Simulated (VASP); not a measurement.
# InGaSbAs (an interface model) in VASP: further runs

InGaSbAs (an interface model) is run at these levels: r2SCAN, PBEsol; tasks: single point.

All numbers are computed with VASP 6.6.1; they aren't measurements. Logs are shortened: lines on timing, memory, paths and dates and some standing lists are left out, and cuts for length are marked.

### Step 1. The cell of the first run

The cell holds layers of an interface, 12 atoms: a = 4.304 Å, b = 4.304 Å, c = 18.347 Å, α = 90.00°, β = 90.00°, γ = 90.00°.

### Step 2. Single point, r2SCAN

POSCAR reads:

```
InGaSbAs
1.0
    3.0436690000      3.0436690000      0.0000000000
   -3.0436690000      3.0436690000      0.0000000000
    0.0000000000      0.0000000000     18.3472470000
In Ga As Sb
3 3 3 3
Direct
    0.0000000000      0.0000000000      0.0058750000
    0.0000000000      0.0000000000      0.3377150000
    0.5000000000      0.5000000000      0.1719510000
    0.0000000000      0.0000000000      0.6597250000
    0.5000000000      0.5000000000      0.4929400000
    0.5000000000      0.5000000000      0.8270000000
    0.5000000000      0.0000000000      0.0885210000
    0.5000000000      0.0000000000      0.4213060000
    0.0000000000      0.5000000000      0.2546770000
    0.5000000000      0.0000000000      0.7431520000
    0.0000000000      0.5000000000      0.5763590000
    0.0000000000      0.5000000000      0.9095860000
```

INCAR.step1 reads:

```
PREC = Accurate ; ENCUT = 440
ISMEAR = -1 ; SIGMA = 0.05
LREAL = False ; LASPH = True
NELM = 120 ; NBANDS = 66
GGA = PE ; ALGO = Normal
EDIFF = 1E-5 ; LWAVE = True
LCHARG = False ; GGA_COMPAT = False
```

INCAR.step2 reads:

```
PREC = Accurate ; ENCUT = 440
EDIFF = 1E-6 ; ISMEAR = -1
SIGMA = 0.05 ; LREAL = False
LASPH = True ; NELM = 120
ALGO = Normal ; ISIF = 2
LWAVE = False ; LCHARG = True
METAGGA = R2SCAN ; LMIXTAU = True
LELF = True ; LVHAR = True
NBANDS = 66 ; ISTART = 1
GGA_COMPAT = False
```

KPOINTS reads:

```
regular mesh
0
Gamma
  4 4 1
```

Potentials or basis: VASP PAW PBE potentials, release 64 (In_d, Ga_d, As, Sb).

Started as:

```bash
> cat potpaw_PBE.64/In_d/POTCAR potpaw_PBE.64/Ga_d/POTCAR potpaw_PBE.64/As/POTCAR potpaw_PBE.64/Sb/POTCAR > POTCAR
> cp INCAR.step1 INCAR
> mpirun -np 1 vasp_std > vasp.out
> cp INCAR.step2 INCAR
> mpirun -np 1 vasp_std > vasp.out
```

OUTCAR:

```text
PREC = Accurate
   ENCUT = 440
   EDIFF = 1E-6
   ISMEAR = -1
   LREAL = False
   LASPH = True
   NELM = 120
   ISIF = 2
   METAGGA = R2SCAN
   ISTART = 1

 ion  position               nearest neighbor table
   1  0.000  0.000  0.006-   7 2.63   7 2.63  12 2.78  12 2.78
   2  0.000  0.000  0.338-   9 2.64   9 2.64   8 2.64   8 2.64
   3  0.500  0.500  0.172-   9 2.63   9 2.63   7 2.64   7 2.64
   4  0.000  0.000  0.660-  11 2.64  11 2.64  10 2.64  10 2.64
   5  0.500  0.500  0.493-   8 2.52   8 2.52  11 2.64  11 2.64
   6  0.500  0.500  0.827-  12 2.63  12 2.63  10 2.65  10 2.65
   7  0.500  0.000  0.089-   1 2.63   1 2.63   3 2.64   3 2.64
   8  0.500  0.000  0.421-   5 2.52   5 2.52   2 2.64   2 2.64
   9  0.000  0.500  0.255-   3 2.63   3 2.63   2 2.64   2 2.64
  10  0.500  0.000  0.743-   4 2.64   4 2.64   6 2.65   6 2.65
  11  0.000  0.500  0.576-   4 2.64   4 2.64   5 2.64   5 2.64
  12  0.000  0.500  0.910-   6 2.63   6 2.63   1 2.78   1 2.78

  LATTYP: Found a simple tetragonal cell.
 ALAT       =     4.3043979792
 C/A-ratio  =     4.2624420625

  Lattice vectors:

 A1 = (   3.0436690000,   3.0436690000,   0.0000000000)
 A2 = (  -3.0436690000,   3.0436690000,   0.0000000000)
 A3 = (   0.0000000000,   0.0000000000,  18.3472470000)

Analysis of symmetry for initial positions (statically):
=====================================================================
 Subroutine PRICEL returns:
 Original cell was already a primitive cell.

 Routine SETGRP: Setting up the symmetry group for a
 simple tetragonal supercell.

 Subroutine GETGRP returns: Found  4 space group operations
 (whereof  4 operations were pure point group operations)
 out of a pool of 16 trial point group operations.

The static configuration has the point symmetry C_2v.

Analysis of symmetry for dynamics (positions and initial velocities):
=====================================================================
 Subroutine PRICEL returns:
 Original cell was already a primitive cell.

 Routine SETGRP: Setting up the symmetry group for a
 simple tetragonal supercell.

 Subroutine GETGRP returns: Found  4 space group operations
 (whereof  4 operations were pure point group operations)
 out of a pool of 16 trial point group operations.

The dynamic configuration has the point symmetry C_2v.

 Subroutine INISYM returns: Found  4 space group operations
 (whereof  4 operations are pure point group operations),
 and found     1 'primitive' translations

----------------------------------------------------------------------------------------

                                     Primitive cell

  volume of cell :     339.9349

  direct lattice vectors                    reciprocal lattice vectors
     3.043669000  3.043669000  0.000000000     0.164275419  0.164275419  0.000000000
    -3.043669000  3.043669000  0.000000000    -0.164275419  0.164275419  0.000000000
     0.000000000  0.000000000 18.347247000     0.000000000  0.000000000  0.054504090

  length of vectors
     4.304397979  4.304397979 18.347247000     0.232320525  0.232320525  0.054504090

  position of ions in fractional coordinates (direct lattice)
     0.000000000  0.000000000  0.005875000
     0.000000000  0.000000000  0.337715000
     0.500000000  0.500000000  0.171951000
     0.000000000  0.000000000  0.659725000
     0.500000000  0.500000000  0.492940000
     0.500000000  0.500000000  0.827000000
     0.500000000  0.000000000  0.088521000
     0.500000000  0.000000000  0.421306000
     0.000000000  0.500000000  0.254677000
     0.500000000  0.000000000  0.743152000
     0.000000000  0.500000000  0.576359000
     0.000000000  0.500000000  0.909586000

  ion indices of the primitive-cell ions
   primitive index   ion index
                 1           1
                 2           2
                 3           3
                 4           4
                 5           5
                 6           6
                 7           7
                 8           8
                 9           9
                10          10
                11          11
                12          12

----------------------------------------------------------------------------------------

 KPOINTS: regular mesh

Automatic generation of k-mesh.
 Grid dimensions read from file:
 generate k-points for:    4    4    1

 Generating k-lattice:

  Cartesian coordinates                     Fractional coordinates (reciprocal lattice)
     0.041068855  0.041068855  0.000000000     0.250000000  0.000000000  0.000000000
    -0.041068855  0.041068855  0.000000000     0.000000000  0.250000000  0.000000000
     0.000000000  0.000000000  0.054504090     0.000000000  0.000000000  1.000000000

  Length of vectors
     0.058080131  0.058080131  0.054504090

  Shift w.r.t. Gamma in fractional coordinates (k-lattice)
     0.000000000  0.000000000  0.000000000

 Subroutine IBZKPT returns following result:
 ===========================================

 Found      9 irreducible k-points:

 Following reciprocal coordinates:
            Coordinates               Weight
  0.000000  0.000000  0.000000      1.000000
  0.250000  0.000000  0.000000      2.000000
  0.000000  0.250000  0.000000      2.000000
  0.500000  0.000000  0.000000      1.000000
  0.000000  0.500000  0.000000      1.000000
  0.250000  0.250000  0.000000      4.000000
  0.500000  0.250000  0.000000      2.000000
 -0.250000  0.500000  0.000000      2.000000
  0.500000  0.500000  0.000000      1.000000
   k-points           NKPTS =      9   k-points in BZ     NKDIM =      9   number of bands    NBANDS=     66
   number of dos      NEDOS =    301   number of ions     NIONS =     12
   total plane-waves  NPLWV = 113400
   dimension x,y,z NGX =    30 NGY =   30 NGZ =  126
   dimension x,y,z NGXF=    60 NGYF=   60 NGZF=  252
   ions per type =               3   3   3   3
   NGX,Y,Z   is equivalent  to a cutoff of  11.59, 11.59, 11.42 a.u.
   NGXF,Y,Z  is equivalent  to a cutoff of  23.17, 23.17, 22.83 a.u.
 SYSTEM =  unknown system
   PREC   = accura    normal or accurate (medium, high low for compatibility)
   ISTART =      1    job   : 0-new  1-cont  2-samecut
   ICHARG =      0    charge: 1-file 2-atom 10-const
   ISPIN  =      1    spin polarized calculation?
   LNONCOLLINEAR =      F non collinear calculations
   LSORBIT =      F    spin-orbit coupling
   LASPH  =      T    aspherical Exc in radial PAW
   ENCUT  =  440.0 eV  32.34 Ry    5.69 a.u.   7.36  7.36 31.38*2*pi/ulx,y,z
   NELM   =    120;   NELMIN=  2; NELMDL=  0     # of ELM steps
   EDIFF  = 0.1E-05   stopping-criterion for ELM
   LREAL  =      F    real-space projection
   EDIFFG = 0.1E-04   stopping-criterion for IOM
   NSW    =      0    number of steps for IOM
   IBRION =     -1    ionic relax: 0-MD 1-quasi-New 2-CG
   NFREE  =      0    steps in history (QN), initial steepest desc. (CG)
   ISIF   =      2    stress and relaxation
   ISYM   =      2    0-nonsym 1-usesym 2-fastsym
   POTIM  = 0.5000    time-step for ionic-motion
   TEBEG  =    0.0;   TEEND  =   0.0 temperature during run
   PSTRESS=    0.0 pullay stress
   NELECT =     108.0000    total number of electrons
   NUPDOWN=      -1.0000    fix difference up-down
   EMIN   =  10.00;   EMAX   =-10.00  energy-range for DOS
   EFERMI =   0.00;   METHOD = LEGACY
   ISMEAR =    -1;   SIGMA  =   0.05  broadening in eV -4-tet -1-fermi 0-gaus
   EFERMI_NEDOS =   21; number of points for ismear=-14 and -15
   IALGO  =     38    algorithm
   IMIX   =      4    mixing-type and parameters
     AMIX     =   0.40;   BMIX     =  1.00
     AMIX_MAG =   1.60;   BMIX_MAG =  1.00
  volume/ion in A,a.u.               =      28.33       191.17
  Fermi-wavevector in a.u.,A,eV,Ry     =   1.117080  2.110975 16.978263  1.247867
  Thomas-Fermi vector in A             =   2.253699
   LORBIT       =      0    0 simple, 1 ext, 2 COOP (PROOUT), +10 PAW based schemes
   METAGGA = R2SCAN    functional components
   LHFCALC =     F    Hartree Fock is set to
   AEXX    =    0.0000 exact exchange contribution
   IVDW    =     0    specifies the selected vdW correction
   LEPSILON=     F    determine dielectric tensor
   LRPA    =     F    only Hartree local field effects (RPA)
 non-spin polarized calculation
  energy-cutoff  :      440.00
  volume of cell :      339.93
 maximum number of plane-waves:      7183
 NGX is ok and might be reduce to    30
   NGX = 15   NGY = 15   NGZ = 63

 number of electron     108.0000070 magnetization

 Free energy of the ion-electron system (eV)
  ---------------------------------------------------
  ext. energy  EPLUGINS =         0.00000000
  ---------------------------------------------------
  free energy    TOTEN  =      -226.54500146 eV

  energy without entropy =     -226.53441631  energy(sigma->0) =     -226.53970889

 E-fermi :   4.6484     XC(G=0):  -9.6547

 val. band max:        4.6281833558   @ k =   0.0000   0.0000   0.0000
 cond. band min:       4.6545493547   @ k =   0.0000   0.0000   0.0000
 fundamental gap:      0.0263659989
 Fermi energy:         4.6484399699

 k-point     1 :       0.0000    0.0000    0.0000
  band No.  band energies     occupation
      1     -10.9837      2.00000
      2     -10.9414      2.00000
      3     -10.9346      2.00000
      4     -10.9250      2.00000
      5     -10.9064      2.00000
      6     -10.8880      2.00000
[... 58 lines left out ...]
     65       7.5203      0.00000
     66       7.9740      0.00000

 k-point     2 :       0.2500    0.0000    0.0000
  band No.  band energies     occupation
      1     -10.9792      2.00000
      2     -10.9534      2.00000
      3     -10.9337      2.00000
      4     -10.9210      2.00000
      5     -10.9034      2.00000
      6     -10.9006      2.00000
[... 58 lines left out ...]
     65       8.7532      0.00000
     66       8.8634      0.00000

 k-point     3 :       0.0000    0.2500    0.0000
  band No.  band energies     occupation
      1     -10.9799      2.00000
      2     -10.9438      2.00000
      3     -10.9406      2.00000
      4     -10.9212      2.00000
      5     -10.9030      2.00000
      6     -10.8948      2.00000
[... 58 lines left out ...]
     65       8.7199      0.00000
     66       8.7846      0.00000

 k-point     4 :       0.5000    0.0000    0.0000
  band No.  band energies     occupation
      1     -10.9733      2.00000
      2     -10.9668      2.00000
      3     -10.9328      2.00000
      4     -10.9171      2.00000
      5     -10.9126      2.00000
      6     -10.8999      2.00000
[... 58 lines left out ...]
     65       8.9648      0.00000
     66       9.0913      0.00000

 k-point     5 :       0.0000    0.5000    0.0000
  band No.  band energies     occupation
      1     -10.9809      2.00000
      2     -10.9485      2.00000
      3     -10.9399      2.00000
      4     -10.9204      2.00000
      5     -10.9009      2.00000
      6     -10.8998      2.00000
[... 58 lines left out ...]
     65       8.9733      0.00000
     66       9.0423      0.00000

 k-point     6 :       0.2500    0.2500    0.0000
  band No.  band energies     occupation
      1     -10.9793      2.00000
      2     -10.9614      2.00000
      3     -10.9287      2.00000
      4     -10.9217      2.00000
      5     -10.9070      2.00000
      6     -10.9010      2.00000
[... 58 lines left out ...]
     65       9.2525      0.00000
     66       9.4669      0.00000

 k-point     7 :       0.5000    0.2500    0.0000
  band No.  band energies     occupation
      1     -10.9769      2.00000
      2     -10.9757      2.00000
      3     -10.9233      2.00000
      4     -10.9222      2.00000
      5     -10.9181      2.00000
      6     -10.8987      2.00000
[... 58 lines left out ...]
     65       9.1083      0.00000
     66       9.2784      0.00000

 k-point     8 :      -0.2500    0.5000    0.0000
  band No.  band energies     occupation
      1     -10.9843      2.00000
      2     -10.9669      2.00000
      3     -10.9264      2.00000
      4     -10.9227      2.00000
      5     -10.9099      2.00000
      6     -10.8982      2.00000
[... 58 lines left out ...]
     65       9.0745      0.00000
     66       9.1561      0.00000

 k-point     9 :       0.5000    0.5000    0.0000
  band No.  band energies     occupation
      1     -10.9882      2.00000
      2     -10.9784      2.00000
      3     -10.9324      2.00000
      4     -10.9193      2.00000
      5     -10.9116      2.00000
      6     -10.8963      2.00000
[... 58 lines left out ...]
     65       7.7978      0.00000
     66       7.8371      0.00000

------------------------ aborting loop because EDIFF is reached ----------------------------------------

  FORCE on cell =-STRESS in cart. coord.  units (eV):
  Direction    XX          YY          ZZ          XY          YZ          ZX
  --------------------------------------------------------------------------------------
  -------------------------------------------------------------------------------------
  Total        2.4140790      2.4140790      0.6851139      0.3618530      0.0000000      0.0000000
  in kB       11.3780103     11.3780103      3.2290713      1.7054815      0.0000000      0.0000000
  external PRESSURE =       8.6616973 kB  Pullay stress =       0.0000000 kB

 VOLUME and BASIS-vectors are now :
 -----------------------------------------------------------------------------
  energy-cutoff  :      440.00
  volume of cell :      339.93
      direct lattice vectors                 reciprocal lattice vectors
     3.043669000  3.043669000  0.000000000     0.164275419  0.164275419  0.000000000
    -3.043669000  3.043669000  0.000000000    -0.164275419  0.164275419  0.000000000
     0.000000000  0.000000000 18.347247000     0.000000000  0.000000000  0.054504090

 POSITION                                       TOTAL-FORCE (eV/Angst)
 -----------------------------------------------------------------------------------
      0.00000      0.00000      0.10779         0.000000      0.000000      0.005601
      0.00000      0.00000      6.19614        -0.000000     -0.000000     -0.000419
      0.00000      3.04367      3.15483         0.000000      0.000000     -0.006240
      0.00000      0.00000     12.10414         0.000000      0.000000      0.011215
      0.00000      3.04367      9.04409         0.000000      0.000000     -0.000319
      0.00000      3.04367     15.17317        -0.000000     -0.000000      0.002177
      1.52183      1.52183      1.62412         0.000000      0.000000      0.008548
      1.52183      1.52183      7.72981         0.000000      0.000000      0.030408
     -1.52183      1.52183      4.67262         0.000000      0.000000     -0.002346
      1.52183      1.52183     13.63479         0.000000      0.000000     -0.004337
     -1.52183      1.52183     10.57460         0.000000      0.000000     -0.007401
     -1.52183      1.52183     16.68840         0.000000      0.000000     -0.036887
 -----------------------------------------------------------------------------------
    total drift:                                0.000000      0.000000      0.047620

  FREE ENERGIE OF THE ION-ELECTRON SYSTEM (eV)
  ---------------------------------------------------
  free  energy   TOTEN  =      -226.5450014620 eV

  energy  without entropy=     -226.5344163098  energy(sigma->0) =     -226.53970889
```

Run time: 14 min. Hardware: 1 thread of Oxide Virtual Turin-like, shared host; peak memory 0.44 GiB.

Results:

| Property | Result |
| --- | --- |
| Free energy | -226.5450 eV |
| Pressure | 0.9 GPa |
| Largest force | 0.037 eV/Å |
| Band gap on the k mesh | 0.03 eV |

Forces on the atoms (eV/Å):
```
In   0.000  0.000  0.006
In   0.000  0.000  0.000
In   0.000  0.000 -0.006
Ga   0.000  0.000  0.011
Ga   0.000  0.000  0.000
Ga   0.000  0.000  0.002
As   0.000  0.000  0.009
As   0.000  0.000  0.030
As   0.000  0.000 -0.002
Sb   0.000  0.000 -0.004
Sb   0.000  0.000 -0.007
Sb   0.000  0.000 -0.037
```

Caveat: semilocal functionals underestimate gaps, and a narrow one can read as zero; the PAW data sets were made with another functional, which shifts forces and pressure a little; spin-orbit coupling is left out, which moves the levels of the heavy elements.

(Part 1 of 2 ends here.)

The gap in the log of VASP goes by the Fermi energy; the results here count the filled bands.